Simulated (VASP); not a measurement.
Input of a VASP 6.6.1 run:

INCAR

```
ALGO     = Normal         # electronic algorithm
EDIFF    = 1E-6           # SCF threshold, eV
EDIFFG   = -0.04          # ionic threshold
ENCUT    = 600            # plane-wave cutoff, eV
GGA      = PE             # functional
IBRION   = 2              # ionic algorithm
ISIF     = 3              # what is computed and relaxed
ISMEAR   = 0              # smearing method
LASPH    = T              # aspherical terms in the spheres
LCHARG   = F              # write CHGCAR
LREAL    = F              # projectors in reciprocal space
LWAVE    = F              # write WAVECAR
NELM     = 80             # most SCF steps
NSW      = 90             # ionic steps
PREC     = Accurate       # precision mode
SIGMA    = 0.1            # smearing width, eV
```

File KPOINTS:

```
k-points
0
Gamma
  3 3 3
```

The input POSCAR:

```
Sr3Cl2
1.0
    3.6416943531      2.1025332150      6.6284305980
   -3.6416943531      2.1025332150      6.6284305980
    0.0000000000     -4.2050664302      6.6284305980
Sr Cl
6 4
Direct
    0.0562500000      0.4437500000      0.7500000000
    0.7500000000      0.0562500000      0.4437500000
    0.4437500000      0.7500000000      0.0562500000
    0.9437500000      0.5562500000      0.2500000000
    0.2500000000      0.9437500000      0.5562500000
    0.5562500000      0.2500000000      0.9437500000
    0.8521800000      0.8521800000      0.8521800000
    0.6478200000      0.6478200000      0.6478200000
    0.1478200000      0.1478200000      0.1478200000
    0.3521800000      0.3521800000      0.3521800000
```

Potentials or basis: VASP PAW PBE potentials, release 64 (Sr_sv, Cl).

Command:

```console
$ cat potpaw_PBE.64/Sr_sv/POTCAR potpaw_PBE.64/Cl/POTCAR > POTCAR
$ mpirun -np 1 vasp_std > vasp.out
```

(1) What does it give for the relaxed volume?

(2) Estimate the space group after relaxing (to 0.1 Å).

(3) Predict the relaxed cell.

## Answers

(1) 35.83 Å³/atom.

(2) R-3c (No. 167).

(3) a = 8.366 Å, b = 8.366 Å, c = 8.366 Å, α = 54.23°, β = 54.23°, γ = 54.23°.

Caveat: the volume moved by over 15 % at a fixed basis, so the end points are rough.

Run time: the PBE cell relaxation behind this (10 atoms in its input) needed 21 min of wall time on one MPI rank of AMD EPYC 9R45 (Zen 5). The host was shared with other jobs, which can slow a run.
